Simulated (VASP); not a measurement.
# PtSe2 (R-3m) in VASP: notebook

The runs below take PtSe2 through single point, with PBE, PBEsol.

Everything below comes from runs of VASP 6.6.1. Logs are shortened: lines on timing, memory, paths and dates and some standing lists are left out, and cuts for length are marked.

## 1. The cell of the first run

It takes space group R-3m (No. 166, trigonal). Conventional cell: a = 3.691 Å, b = 3.691 Å, c = 17.282 Å, α = 90.00°, β = 90.00°, γ = 120.00°. Pt (site symmetry -3m) has 6 Se at 2.51 Å within 3.3 Å. Within 3.4 Å of Se (site symmetry 3m) lie 3 Pt at 2.51 Å and 3 Se at 3.40 Å.

## 2. Single point, PBE

INCAR

```
PREC = Accurate
ENCUT = 500
EDIFF = 1E-6
ISMEAR = 0
SIGMA = 0.01
LREAL = F
LASPH = T
NELM = 120
ALGO = Normal
ISIF = 2
LWAVE = F
LCHARG = T
GGA = PE
LELF = T
LVHAR = T
NBANDS = 18
GGA_COMPAT = F
```

KPOINTS

```
regular mesh
0
Gamma
  4 4 4
```

POSCAR

```
PtSe2
1.0
    1.8457016919      1.0656163687      5.7607123393
   -1.8457016919      1.0656163687      5.7607123393
    0.0000000000     -2.1312327373      5.7607123393
Pt Se
1 2
Direct
    0.0000000000      0.0000000000      0.0000000000
    0.2567812155      0.2567812155      0.2567812155
    0.7432187845      0.7432187845      0.7432187845
```

Potentials or basis: VASP PAW PBE potentials, release 64 (Pt, Se).

Launch:

```bash
$ cat potpaw_PBE.64/Pt/POTCAR potpaw_PBE.64/Se/POTCAR > POTCAR
$ mpirun -np 1 vasp_std > vasp.out
```

OUTCAR:

```text
PREC = Accurate
   ENCUT = 500
   EDIFF = 1E-6
   ISMEAR = 0
   LREAL = F
   LASPH = T
   NELM = 120
   ISIF = 2
   GGA = PE

 ion  position               nearest neighbor table
   1  0.000  0.000  0.000-   3 2.51   2 2.51   3 2.51   3 2.51   2 2.51   2 2.51
   2  0.257  0.257  0.257-   1 2.51   1 2.51   1 2.51
   3  0.743  0.743  0.743-   1 2.51   1 2.51   1 2.51

  LATTYP: Found a trigonal (rhomboedric) cell.
 ALAT       =     6.1423089825
 COS(alpha) =     0.8194116635

  Lattice vectors:

 A1 = (   1.8457016919,   1.0656163687,   5.7607123393)
 A2 = (  -1.8457016919,   1.0656163687,   5.7607123393)
 A3 = (   0.0000000000,  -2.1312327373,   5.7607123393)

Analysis of symmetry for initial positions (statically):
=====================================================================
 Subroutine PRICEL returns:
 Original cell was already a primitive cell.

 Routine SETGRP: Setting up the symmetry group for a
 trigonal (rhombohedral) supercell.

 Subroutine GETGRP returns: Found 12 space group operations
 (whereof 12 operations were pure point group operations)
 out of a pool of 12 trial point group operations.

The static configuration has the point symmetry D_3d.

Analysis of symmetry for dynamics (positions and initial velocities):
=====================================================================
 Subroutine PRICEL returns:
 Original cell was already a primitive cell.

 Routine SETGRP: Setting up the symmetry group for a
 trigonal (rhombohedral) supercell.

 Subroutine GETGRP returns: Found 12 space group operations
 (whereof 12 operations were pure point group operations)
 out of a pool of 12 trial point group operations.

The dynamic configuration has the point symmetry D_3d.

 Subroutine INISYM returns: Found 12 space group operations
 (whereof 12 operations are pure point group operations),
 and found     1 'primitive' translations

----------------------------------------------------------------------------------------

                                     Primitive cell

  volume of cell :      67.9814

  direct lattice vectors                    reciprocal lattice vectors
     1.845701692  1.065616369  5.760712339     0.270899681  0.156404004  0.057863214
    -1.845701692  1.065616369  5.760712339    -0.270899681  0.156404004  0.057863214
     0.000000000 -2.131232737  5.760712339     0.000000000 -0.312808008  0.057863214

  length of vectors
     6.142308983  6.142308983  6.142308983     0.318114761  0.318114761  0.318114761

  position of ions in fractional coordinates (direct lattice)
     0.000000000  0.000000000  0.000000000
     0.256781215  0.256781215  0.256781215
     0.743218785  0.743218785  0.743218785

  ion indices of the primitive-cell ions
   primitive index   ion index
                 1           1
                 2           2
                 3           3

----------------------------------------------------------------------------------------

 KPOINTS: regular mesh

Automatic generation of k-mesh.
 Grid dimensions read from file:
 generate k-points for:    4    4    4

 Generating k-lattice:

  Cartesian coordinates                     Fractional coordinates (reciprocal lattice)
     0.067724920  0.039101001  0.014465804     0.250000000  0.000000000  0.000000000
    -0.067724920  0.039101001  0.014465804     0.000000000  0.250000000  0.000000000
     0.000000000 -0.078202002  0.014465804     0.000000000  0.000000000  0.250000000

  Length of vectors
     0.079528690  0.079528690  0.079528690

  Shift w.r.t. Gamma in fractional coordinates (k-lattice)
     0.000000000  0.000000000  0.000000000

 Subroutine IBZKPT returns following result:
 ===========================================

 Found     13 irreducible k-points:

 Following reciprocal coordinates:
            Coordinates               Weight
  0.000000  0.000000  0.000000      1.000000
  0.250000 -0.000000 -0.000000      6.000000
  0.500000 -0.000000 -0.000000      3.000000
  0.250000  0.250000 -0.000000      6.000000
  0.500000  0.250000 -0.000000     12.000000
 -0.250000  0.250000  0.000000      6.000000
  0.500000  0.500000 -0.000000      3.000000
  0.250000  0.250000  0.250000      2.000000
  0.500000  0.250000  0.250000      6.000000
 -0.250000  0.250000  0.250000      6.000000
  0.500000  0.500000  0.250000      6.000000
 -0.250000  0.500000  0.250000      6.000000
  0.500000  0.500000  0.500000      1.000000
   k-points           NKPTS =     13   k-points in BZ     NKDIM =     13   number of bands    NBANDS=     18
   number of dos      NEDOS =    301   number of ions     NIONS =      3
   total plane-waves  NPLWV = 110592
   dimension x,y,z NGX =    48 NGY =   48 NGZ =   48
   dimension x,y,z NGXF=    96 NGYF=   96 NGZF=   96
   ions per type =               1   2
   NGX,Y,Z   is equivalent  to a cutoff of  12.99, 12.99, 12.99 a.u.
   NGXF,Y,Z  is equivalent  to a cutoff of  25.98, 25.98, 25.98 a.u.
 SYSTEM =  unknown system
   PREC   = accura    normal or accurate (medium, high low for compatibility)
   ISTART =      0    job   : 0-new  1-cont  2-samecut
   ICHARG =      2    charge: 1-file 2-atom 10-const
   ISPIN  =      1    spin polarized calculation?
   LNONCOLLINEAR =      F non collinear calculations
   LSORBIT =      F    spin-orbit coupling
   LASPH  =      T    aspherical Exc in radial PAW
   ENCUT  =  500.0 eV  36.75 Ry    6.06 a.u.  11.20 11.20 11.20*2*pi/ulx,y,z
   NELM   =    120;   NELMIN=  2; NELMDL= -5     # of ELM steps
   EDIFF  = 0.1E-05   stopping-criterion for ELM
   LREAL  =      F    real-space projection
   EDIFFG = 0.1E-04   stopping-criterion for IOM
   NSW    =      0    number of steps for IOM
   IBRION =     -1    ionic relax: 0-MD 1-quasi-New 2-CG
   NFREE  =      0    steps in history (QN), initial steepest desc. (CG)
   ISIF   =      2    stress and relaxation
   ISYM   =      2    0-nonsym 1-usesym 2-fastsym
   POTIM  = 0.5000    time-step for ionic-motion
   TEBEG  =    0.0;   TEEND  =   0.0 temperature during run
   PSTRESS=    0.0 pullay stress
   NELECT =      22.0000    total number of electrons
   NUPDOWN=      -1.0000    fix difference up-down
   EMIN   =  10.00;   EMAX   =-10.00  energy-range for DOS
   EFERMI =   0.00;   METHOD = LEGACY
   ISMEAR =     0;   SIGMA  =   0.01  broadening in eV -4-tet -1-fermi 0-gaus
   EFERMI_NEDOS =   21; number of points for ismear=-14 and -15
   IALGO  =     38    algorithm
   IMIX   =      4    mixing-type and parameters
     AMIX     =   0.40;   BMIX     =  1.00
     AMIX_MAG =   1.60;   BMIX_MAG =  1.00
  volume/ion in A,a.u.               =      22.66       152.92
  Fermi-wavevector in a.u.,A,eV,Ry     =   1.123964  2.123984 17.188177  1.263295
  Thomas-Fermi vector in A             =   2.260633
   LORBIT       =      0    0 simple, 1 ext, 2 COOP (PROOUT), +10 PAW based schemes
   GGA     = PE    functional components
   LHFCALC =     F    Hartree Fock is set to
   AEXX    =    0.0000 exact exchange contribution
   IVDW    =     0    specifies the selected vdW correction
   LEPSILON=     F    determine dielectric tensor
   LRPA    =     F    only Hartree local field effects (RPA)
 non-spin polarized calculation
 Gauss-broadening in eV      SIGMA  =   0.01
  energy-cutoff  :      500.00
  volume of cell :       67.98
 maximum number of plane-waves:      1743
 NGX is ok and might be reduce to    48
   NGX = 23   NGY = 23   NGZ = 23

 number of electron      22.0000000 magnetization

 Free energy of the ion-electron system (eV)
  ---------------------------------------------------
  ext. energy  EPLUGINS =         0.00000000
  ---------------------------------------------------
  free energy    TOTEN  =       -14.23141137 eV

  energy without entropy =      -14.23141137  energy(sigma->0) =      -14.23141137

 E-fermi :   4.9716     XC(G=0):  -9.9319

 val. band max:        4.8810039221   @ k =   0.0000   0.0000   0.0000
 cond. band min:       5.2705401413   @ k =  -0.2500   0.2500   0.0000
 fundamental gap:      0.3895362192
 Fermi energy:         4.9716087988

 k-point     1 :       0.0000    0.0000    0.0000
  band No.  band energies     occupation
      1      -9.9601      2.00000
      2      -7.8620      2.00000
      3      -1.4638      2.00000
      4      -0.8895      2.00000
      5      -0.8895      2.00000
      6       1.3539      2.00000
[... 10 lines left out ...]
     17      12.4689      0.00000
     18      15.7142      0.00000

 k-point     2 :       0.2500   -0.0000   -0.0000
  band No.  band energies     occupation
      1      -9.3146      2.00000
      2      -7.9710      2.00000
      3      -1.0117      2.00000
      4      -0.5889      2.00000
      5      -0.4438      2.00000
      6       0.2166      2.00000
[... 10 lines left out ...]
     17      13.9584      0.00000
     18      14.4644      0.00000

 k-point     3 :       0.5000   -0.0000   -0.0000
  band No.  band energies     occupation
      1      -8.4253      2.00000
      2      -8.1148      2.00000
      3      -1.8211      2.00000
      4      -0.4834      2.00000
      5      -0.0716      2.00000
      6       0.5819      2.00000
[... 10 lines left out ...]
     17      14.6600      0.00000
     18      14.9305      0.00000

 k-point     4 :       0.2500    0.2500   -0.0000
  band No.  band energies     occupation
      1      -9.2785      2.00000
      2      -8.0263      2.00000
      3      -0.8266      2.00000
      4      -0.6531      2.00000
      5      -0.5806      2.00000
      6       0.2583      2.00000
[... 144 lines left out ...]
      4      -0.5530      2.00000
      5      -0.3765      2.00000
      6       0.4168      2.00000
[... 10 lines left out ...]
     17      14.0772      0.00000
     18      14.2127      0.00000

 k-point    12 :      -0.2500    0.5000    0.2500
  band No.  band energies     occupation
      1      -8.3547      2.00000
      2      -8.1889      2.00000
      3      -1.2811      2.00000
      4      -0.8183      2.00000
      5      -0.2256      2.00000
      6       0.2605      2.00000
[... 10 lines left out ...]
     17      13.0852      0.00000
     18      14.9763      0.00000

 k-point    13 :       0.5000    0.5000    0.5000
  band No.  band energies     occupation
      1      -9.7563      2.00000
      2      -8.2675      2.00000
      3      -0.8686      2.00000
      4      -0.8686      2.00000
      5      -0.5040      2.00000
      6       1.3567      2.00000
[... 10 lines left out ...]
     17      12.9458      0.00000
     18      13.7785      0.00000

------------------------ aborting loop because EDIFF is reached ----------------------------------------

  FORCE on cell =-STRESS in cart. coord.  units (eV):
  Direction    XX          YY          ZZ          XY          YZ          ZX
  --------------------------------------------------------------------------------------
  -------------------------------------------------------------------------------------
  Total        1.8361212      1.8361212      0.9225636      0.0000000      0.0000000      0.0000000
  in kB       43.2735066     43.2735066     21.7428791      0.0000000      0.0000000      0.0000000
  external PRESSURE =      36.0966307 kB  Pullay stress =       0.0000000 kB

 VOLUME and BASIS-vectors are now :
 -----------------------------------------------------------------------------
  energy-cutoff  :      500.00
  volume of cell :       67.98
      direct lattice vectors                 reciprocal lattice vectors
     1.845701692  1.065616369  5.760712339     0.270899681  0.156404004  0.057863214
    -1.845701692  1.065616369  5.760712339    -0.270899681  0.156404004  0.057863214
     0.000000000 -2.131232737  5.760712339     0.000000000 -0.312808008  0.057863214

 POSITION                                       TOTAL-FORCE (eV/Angst)
 -----------------------------------------------------------------------------------
      0.00000      0.00000      0.00000         0.000000     -0.000000     -0.000000
      0.00000      0.00000      4.43773         0.000000     -0.000000     -0.162374
      0.00000      0.00000     12.84441         0.000000      0.000000      0.162374
 -----------------------------------------------------------------------------------
    total drift:                               -0.000000      0.000000     -0.000000

  FREE ENERGIE OF THE ION-ELECTRON SYSTEM (eV)
  ---------------------------------------------------
  free  energy   TOTEN  =       -14.2314113669 eV

  energy  without entropy=      -14.2314113669  energy(sigma->0) =      -14.23141137
```

Run time: 50 s. Hardware: 1 thread of AMD EPYC 7R43 (Zen 3), shared host; peak memory 0.26 GiB.

Results:

* Free energy: -14.2314 eV
* Pressure: 3.6 GPa
* Largest force: 0.162 eV/Å
* Band gap on the k mesh: 0.39 eV (least direct gap 0.79 eV)

Forces in eV/Å, atoms in the order of the input:
```
Pt   0.000  0.000  0.000
Se   0.000  0.000 -0.162
Se   0.000  0.000  0.162
```

Caveat: the k points lie up to 0.50 Å⁻¹ apart; spin-orbit coupling is left out, which moves the levels of the heavy elements. A k mesh can miss the band edges.

[end of part 1 of 2]
